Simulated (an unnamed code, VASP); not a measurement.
## Two plane-wave programs on CdSiN2

Contents of INCAR:

```
ALGO = Normal ; EDIFF = 1E-6
ENCUT = 520 ; GGA = PE
ISIF = 2 ; ISMEAR = -1
LASPH = True ; LCHARG = False
LREAL = False ; LWAVE = False
NBANDS = 21 ; NELM = 100
PREC = Accurate ; SIGMA = 0.02
```

Contents of KPOINTS:

```
k-points
0
Gamma
  12 12 4
```

Contents of POSCAR:

```
CdSiN2
1.0
    2.9655094414      0.0000000000      0.0000000000
   -1.4827547207      2.5682065114      0.0000000000
    0.0000000000      0.0000000000      5.4648269519
Cd Si N
1 1 2
Direct
    0.3333333333      0.6666666667      0.0196523989
    0.6666666667      0.3333333333      0.5179358365
    0.3333333333      0.6666666667      0.4062201431
    0.6666666667      0.3333333333      0.8061916215
```

Input for the unnamed code:

```yaml
crystal:
  lattice:
    - [2.9655094414, 0.0, 0.0]
    - [-1.4827547207, 2.5682065114, 0.0]
    - [0.0, 0.0, 5.4648269519]
  atoms:
    - { symbol: Cd, position: [0.3333333333, 0.6666666667, 0.0196523989] }
    - { symbol: Si, position: [0.6666666667, 0.3333333333, 0.5179358365] }
    - { symbol: "N", position: [0.3333333333, 0.6666666667, 0.4062201431] }
    - { symbol: "N", position: [0.6666666667, 0.3333333333, 0.8061916215] }
kpoints:
  mp_grid: { grid: [12, 12, 4] }
  band_path:
    path:
      - [0.0, 0.0, 0.0]
      - [0.5, 0.0, 0.0]
      - [0.3333333333, 0.3333333333, 0.0]
      - [0.0, 0.0, 0.5]
      - [0.5, 0.0, 0.5]
      - [0.3333333333, 0.3333333333, 0.5]
      - [0.0, 0.0, 0.1]
    npoints: 1
hamiltonian:
  xc: pbe
scf:
  occupations: { method: fermi_dirac, width: 0.02 }
  n_extra_bands: 5
output:
  forces: true
  stress: true
  eigenvalues: true
```

Change from the starting cell: hydrostatic strain -4.9%.

Alike in both runs: task single point; functional PBE; k mesh 12 × 12 × 4; occupations fermi-dirac, width 0.02 eV; no spin polarisation.

|  | VASP | unnamed code |
| --- | --- | --- |
| version | VASP 6.6.1 | unnamed code |
| potentials or method | VASP PAW PBE potentials, release 64 (Cd, Si, N) | plane waves, PAW |
| plane-wave cutoff (eV) | 520 | 420 |
| valence electrons in the cell | 26 | 34 |

VASP gave:

```
pressure (GPa)                                                : 40.2
traceless stress, the component that is largest in VASP (GPa) : 9.16
rms of the force components (eV/Å)                            : 0.130
```

Estimate the unnamed code's values.

pressure (GPa): 38.3; traceless stress, the component that is largest in VASP (GPa): 8.93; rms of the force components (eV/Å): 0.150.

Atom by atom the forces differ by 0.093 eV/Å (rms over components). Both programs put the cell under a high pressure, so it lies far from rest at this level. VASP's potentials hold 26 valence electrons a cell and the unnamed code's 34, so a difference there can come from the potentials and not from the codes.
